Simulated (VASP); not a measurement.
A run of VASP 6.6.1 is set up as follows.

INCAR

```
PREC = Accurate
ENCUT = 600
EDIFF = 1E-6
ISMEAR = 0
SIGMA = 0.023
LREAL = F
LASPH = T
NELM = 200
ALGO = Normal
ISIF = 2
LWAVE = F
LCHARG = F
ISPIN = 2
MAGMOM = 1 0
LORBIT = 11
LMAXMIX = 4
GGA = PE
NBANDS = 18
GGA_COMPAT = F
```

Contents of KPOINTS:

```
Automatic mesh
0
Gamma
  11 11 7
```

The input POSCAR:

```
AlNi
1.0
    2.3006810000     -1.3946800000      0.0000000000
    2.3006810000      1.3946800000      0.0000000000
   -1.3564510000      0.0000000000      3.8808380000
Ni Al
1 1
Direct
    0.5000000000      0.5000000000      0.5000000000
    0.0000000000      0.0000000000      0.0000000000
```

Potentials or basis: VASP PAW PBE potentials, release 64 (Ni, Al).

Command:

```bash
$ cat potpaw_PBE.64/Ni/POTCAR potpaw_PBE.64/Al/POTCAR > POTCAR
$ mpirun -np 1 vasp_std > vasp.out
```

What does it give for the net moment?

0.00 μB per cell.

What does it give for the pressure?

2.0 GPa.

Stress tensor (GPa, compression positive):
```
 2.96  0.00 -0.70
 0.00  0.80  0.00
-0.70  0.00  2.12
```

Caveat: the moments typed at the start vanished in this run.

The PBE single point behind this (2 atoms in its input) needed 3.6 min (wall time) on one MPI rank of virtual AMD Turin. The host was shared with other jobs.
